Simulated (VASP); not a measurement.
# ZnS (P6_3mc) in VASP: relaxation of the atoms with r2SCAN

Aim: the relaxation of the atoms of ZnS with r2SCAN.

Everything below comes from runs of VASP 6.6.1. Logs are shortened: lines on timing, memory, paths and dates and some standing lists are left out, and cuts for length are marked.

### Step 1. The cell of the first run

It takes space group P6_3mc (No. 186, hexagonal). Conventional cell: a = 3.845 Å, b = 3.845 Å, c = 6.307 Å, α = 90.00°, β = 90.00°, γ = 120.00°. Zn (site symmetry 3m) has 4 S at 2.36 Å within 3.1 Å. S (site symmetry 3m) has 4 Zn at 2.36 Å within 3.1 Å.

### Step 2. Relaxation of the atoms, r2SCAN (equal strain along all axes, cell held: +1.0 %)

Input file POSCAR:

```
ZnS
1.0
    3.8445837916      0.0000000000      0.0000000000
   -1.9222918958      3.3295072305      0.0000000000
    0.0000000000      0.0000000000      6.3072508665
Zn S
2 2
Direct
    0.3333333333      0.6666666667      0.0003440772
    0.6666666667      0.3333333333      0.5003440772
    0.3333333333      0.6666666667      0.3746559228
    0.6666666667      0.3333333333      0.8746559228
```

Input file INCAR.step1:

```
SYSTEM = ZnS
  PREC = Accurate
  ENCUT = 520
  ISMEAR = 0
  SIGMA = 0.02
  LREAL = .False.
  LASPH = .True.
  NELM = 100
  GGA = PE
  ALGO = Normal
  EDIFF = 1E-4
  LWAVE = .True.
  LCHARG = .False.
```

Input file INCAR.step2:

```
SYSTEM = ZnS
  PREC = Accurate
  ENCUT = 520
  EDIFF = 1E-7
  ISMEAR = 0
  SIGMA = 0.02
  LREAL = .False.
  LASPH = .True.
  NELM = 100
  ALGO = Normal
  ISIF = 2
  LWAVE = .False.
  LCHARG = .False.
  METAGGA = R2SCAN
  LMIXTAU = .True.
  IBRION = 2
  NSW = 60
  EDIFFG = -0.008
  ISTART = 1
```

Input file KPOINTS:

```
regular mesh
0
Gamma
  6 6 4
  0 0 0
```

Potentials or basis: VASP PAW PBE potentials, release 64 (Zn, S).

Launch:

```sh
cat potpaw_PBE.64/Zn/POTCAR potpaw_PBE.64/S/POTCAR > POTCAR
cp INCAR.step1 INCAR
mpirun -np 1 vasp_std > vasp.out
cp INCAR.step2 INCAR
mpirun -np 1 vasp_std > vasp.out
```

OUTCAR:

```text
SYSTEM = ZnS
   PREC = Accurate
   ENCUT = 520
   EDIFF = 1E-7
   ISMEAR = 0
   LREAL = .False.
   LASPH = .True.
   NELM = 100
   ISIF = 2
   METAGGA = R2SCAN
   IBRION = 2
   NSW = 60
   EDIFFG = -0.008
   ISTART = 1

 ion  position               nearest neighbor table
   1  0.333  0.667  0.000-   4 2.36   4 2.36   4 2.36   3 2.36
   2  0.667  0.333  0.500-   3 2.36   3 2.36   3 2.36   4 2.36
   3  0.333  0.667  0.375-   2 2.36   2 2.36   2 2.36   1 2.36
   4  0.667  0.333  0.875-   1 2.36   1 2.36   1 2.36   2 2.36

  LATTYP: Found a hexagonal cell.
 ALAT       =     3.8445837916
 C/A-ratio  =     1.6405549231

  Lattice vectors:

 A1 = (   3.8445837916,   0.0000000000,   0.0000000000)
 A2 = (  -1.9222918958,   3.3295072305,   0.0000000000)
 A3 = (   0.0000000000,   0.0000000000,   6.3072508665)

Analysis of symmetry for initial positions (statically):
=====================================================================
 Subroutine PRICEL returns:
 Original cell was already a primitive cell.

 Routine SETGRP: Setting up the symmetry group for a
 hexagonal supercell.

 Subroutine GETGRP returns: Found 12 space group operations
 (whereof  6 operations were pure point group operations)
 out of a pool of 24 trial point group operations.

The static configuration has the point symmetry C_3v.
 The point group associated with its full space group is C_6v.

Analysis of symmetry for dynamics (positions and initial velocities):
=====================================================================
 Subroutine PRICEL returns:
 Original cell was already a primitive cell.

 Routine SETGRP: Setting up the symmetry group for a
 hexagonal supercell.

 Subroutine GETGRP returns: Found 12 space group operations
 (whereof  6 operations were pure point group operations)
 out of a pool of 24 trial point group operations.

The dynamic configuration has the point symmetry C_3v.
 The point group associated with its full space group is C_6v.

 Subroutine INISYM returns: Found 12 space group operations
[... 155 lines left out ...]
  Total       -1.0725275     -1.0725275     -1.1093475      0.0000000      0.0000000      0.0000000
  in kB      -21.2838221    -21.2838221    -22.0144983      0.0000000      0.0000000      0.0000000
  external PRESSURE =     -21.5273808 kB  Pullay stress =       0.0000000 kB

 VOLUME and BASIS-vectors are now :
 -----------------------------------------------------------------------------
  energy-cutoff  :      520.00
  volume of cell :       80.74
      direct lattice vectors                 reciprocal lattice vectors
     3.844583792  0.000000000  0.000000000     0.260106179  0.150172372  0.000000000
    -1.922291896  3.329507230  0.000000000     0.000000000  0.300344745  0.000000000
     0.000000000  0.000000000  6.307250867     0.000000000  0.000000000  0.158547681

 POSITION                                       TOTAL-FORCE (eV/Angst)
 -----------------------------------------------------------------------------------
     -0.00000      2.21967      0.00217         0.000000     -0.000000     -0.015765
      1.92229      1.10984      3.15580        -0.000000      0.000000     -0.015765
     -0.00000      2.21967      2.36305         0.000000     -0.000000      0.015765
      1.92229      1.10984      5.51667         0.000000      0.000000      0.015765
 -----------------------------------------------------------------------------------
    total drift:                                0.000000      0.000001     -0.051448

  FREE ENERGIE OF THE ION-ELECTRON SYSTEM (eV)
  ---------------------------------------------------
  free  energy   TOTEN  =       -37.7044467246 eV

  energy  without entropy=      -37.7044467246  energy(sigma->0) =      -37.70444672

--------------------------------------- Ionic step        2  -------------------------------------------

 number of electron      36.0000028 magnetization

 Free energy of the ion-electron system (eV)
  ---------------------------------------------------
  ext. energy  EPLUGINS =         0.00000000
  ---------------------------------------------------
  free energy    TOTEN  =       -37.70448187 eV

  energy without entropy =      -37.70448187  energy(sigma->0) =      -37.70448187

 E-fermi :   1.7788     XC(G=0): -10.1612

 val. band max:        1.6386780890   @ k =   0.0000   0.0000   0.0000
 cond. band min:       4.2832195787   @ k =   0.0000   0.0000   0.0000
 fundamental gap:      2.6445414897
 Fermi energy:         1.7788347650

 k-point     1 :       0.0000    0.0000    0.0000
  band No.  band energies     occupation
      1     -11.8987      2.00000
      2     -10.9939      2.00000
      3      -4.7780      2.00000
      4      -4.7664      2.00000
      5      -4.7663      2.00000
      6      -4.6811      2.00000
[... 514 lines left out ...]
     21       8.3529      0.00000
     22       8.3529      0.00000

------------------------ aborting loop because EDIFF is reached ----------------------------------------

  FORCE on cell =-STRESS in cart. coord.  units (eV):
  Direction    XX          YY          ZZ          XY          YZ          ZX
  --------------------------------------------------------------------------------------
  -------------------------------------------------------------------------------------
  Total       -1.0635093     -1.0635093     -1.1232017      0.0000000     -0.0000000      0.0000000
  in kB      -21.1048600    -21.1048600    -22.2894277      0.0000000     -0.0000000      0.0000000
  external PRESSURE =     -21.4997159 kB  Pullay stress =       0.0000000 kB

 VOLUME and BASIS-vectors are now :
 -----------------------------------------------------------------------------
  energy-cutoff  :      520.00
  volume of cell :       80.74
      direct lattice vectors                 reciprocal lattice vectors
     3.844583792  0.000000000  0.000000000     0.260106179  0.150172372  0.000000000
    -1.922291896  3.329507230  0.000000000     0.000000000  0.300344745  0.000000000
     0.000000000  0.000000000  6.307250867     0.000000000  0.000000000  0.158547681

 POSITION                                       TOTAL-FORCE (eV/Angst)
 -----------------------------------------------------------------------------------
     -0.00000      2.21967      0.00141         0.000000      0.000000     -0.007250
      1.92229      1.10984      3.15504        -0.000000     -0.000000     -0.007250
     -0.00000      2.21967      2.36381        -0.000000     -0.000000      0.007250
      1.92229      1.10984      5.51743        -0.000000     -0.000000      0.007250
 -----------------------------------------------------------------------------------
    total drift:                                0.000000      0.000000     -0.049580

  FREE ENERGIE OF THE ION-ELECTRON SYSTEM (eV)
  ---------------------------------------------------
  free  energy   TOTEN  =       -37.7044818698 eV

  energy  without entropy=      -37.7044818698  energy(sigma->0) =      -37.70448187

 reached required accuracy - stopping structural energy minimisation
```

OSZICAR.step1:

```text
N       E                     dE             d eps       ncg     rms          rms(c)
DAV:   1     0.239378257368E+03    0.23938E+03   -0.17564E+04   924   0.198E+03
DAV:   2     0.913003534692E+01   -0.23025E+03   -0.22506E+03   948   0.383E+02
DAV:   3    -0.139935262151E+02   -0.23124E+02   -0.22986E+02  1104   0.120E+02
DAV:   4    -0.145370829272E+02   -0.54356E+00   -0.54262E+00  1080   0.193E+01
DAV:   5    -0.145467289836E+02   -0.96461E-02   -0.96450E-02  1124   0.252E+00    0.936E+00
DAV:   6    -0.136732146542E+02    0.87351E+00   -0.20113E+00  1446   0.430E+01    0.737E+00
DAV:   7    -0.137067955480E+02   -0.33581E-01   -0.19465E+00   948   0.799E+00    0.329E+00
DAV:   8    -0.136896484835E+02    0.17147E-01   -0.12839E-01  1262   0.493E+00    0.111E+00
DAV:   9    -0.136903340134E+02   -0.68553E-03   -0.19631E-02  1242   0.273E+00    0.278E-01
DAV:  10    -0.136905151752E+02   -0.18116E-03   -0.16126E-03  1074   0.428E-01    0.171E-01
DAV:  11    -0.136907519985E+02   -0.23682E-03   -0.27458E-04   840   0.115E-01    0.686E-02
DAV:  12    -0.136907668666E+02   -0.14868E-04   -0.28372E-05   726   0.624E-02
   1 F= -.13690767E+02 E0= -.13690767E+02  d E =-.608138E-14
```

Wall time 9.7 min (1 thread of Intel Xeon 8259CL, shared host); peak memory 0.23 GiB.

What came out:

```yaml
Free_energy: -37.7045 eV
Energy_gained_by_relaxing: 0.0 meV/atom
Ionic_steps: 2
Pressure_after_relaxing: -2.1 GPa
Largest_force_after_relaxing: 0.007 eV/Å
Band_gap_on_the_k_mesh: 2.64 eV
```

Forces on the atoms (eV/Å):
```
Zn   0.000  0.000 -0.007
Zn   0.000  0.000 -0.007
S    0.000  0.000  0.007
S    0.000  0.000  0.007
```

Final structure:
```
Zn S
1.0
     3.84458    0.00000    0.00000
    -1.92229    3.32951    0.00000
     0.00000    0.00000    6.30725
Zn S
2 2
Direct
  0.33333 0.66667 0.00022
  0.66667 0.33333 0.50022
  0.33333 0.66667 0.37478
  0.66667 0.33333 0.87478
```

Caveat: the cell differs from its parent crystal (equal strain along all axes, cell held: +1.0 %); the PAW data sets were made with another functional, which shifts forces and pressure a little.
